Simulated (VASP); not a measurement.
ZnO: single point with PBEsol

ZnO:

```
CELL_PARAMETERS angstrom
0.00000 5.69568 -3.36397
0.00000 -5.69568 -3.36397
-5.69568 0.00000 3.36397
ATOMIC_POSITIONS crystal
Zn 0.28692 0.09014 0.88006
Zn 0.72229 0.52283 0.76211
Zn 0.27442 0.39554 0.24546
Zn 0.75896 0.86863 0.19345
Zn 0.34349 0.98517 0.31248
Zn 0.88880 0.57085 0.32112
Zn 0.69497 0.94204 0.69712
Zn 0.13523 0.44236 0.66650
O 0.98153 0.74892 0.14249
O 0.47611 0.24403 0.22035
O 0.54397 0.68752 0.82672
O 0.04467 0.21683 0.82779
O 0.51718 0.76374 0.37313
O 0.00116 0.23146 0.34837
O 0.52542 0.18864 0.73880
O 0.02551 0.70736 0.66163
```

This cell differs from its parent crystal: dynamics (nvt langevin) at 2600 K, volume x 1.1, from the last frame before.

| Item | Value |
| --- | --- |
| Program | VASP 6.6.1 |
| Task | single point |
| Functional | PBEsol |
| Potentials or basis | VASP PAW PBE potentials, release 64 (Zn, O) |
| Cutoff | 520 eV |
| k mesh | 2 × 2 × 2, shifted |
| Occupations | fermi-dirac, width 0.2241 eV |
| Spin | no spin polarisation |
| Dipole correction | no |
| Further INCAR settings | LREAL = Auto; ALGO = Normal; EDIFF = 1e-07; NBANDS = 86 |

- Pressure: -7.5 GPa
- Largest force: 2.369 eV/Å
- Band gap on the k mesh: 2.04 eV, indirect (least direct gap 2.05 eV)

Forces on the atoms (eV/Å):
```
Zn   1.435 -0.155 -0.345
Zn  -0.486  0.176 -0.583
Zn   0.507 -0.430  0.575
Zn   0.676 -0.717  0.487
Zn  -1.570  1.260  0.394
Zn  -0.530  0.414  1.352
Zn  -1.433 -0.882  0.503
Zn  -1.489  0.146 -0.250
O    0.093  0.009  1.076
O   -0.073 -0.427 -1.334
O   -0.161 -0.359 -0.247
O   -1.246  0.704 -0.868
O    2.151 -0.509 -0.854
O    0.902 -0.389 -1.416
O    1.216  0.738  0.166
O    0.010  0.421  1.343
```

Stress tensor (GPa, compression positive):
```
-5.98  0.24  2.44
 0.24 -8.10  1.72
 2.44  1.72 -8.41
```

Levels at points of the mesh, in eV from the valence-band top:
```tsv
k point	band 68	band 69	band 70	band 71	band 72	band 73	band 74	band 75	band 76	band 77
(0.25, 0.25, 0.25)	-0.65	-0.53	-0.38	-0.31	-0.12	3.46	3.76	4.01	4.23	5.59
```

Wall time 110 s on 1 thread of Intel(R) Xeon(R) 6975P-C (Granite Rapids) (shared host), peak memory 0.36 GiB.

Caveat: the k points lie up to 0.61 Å⁻¹ apart; the PAW data sets were made with another functional, which shifts forces and pressure a little. A k mesh can miss the band edges.
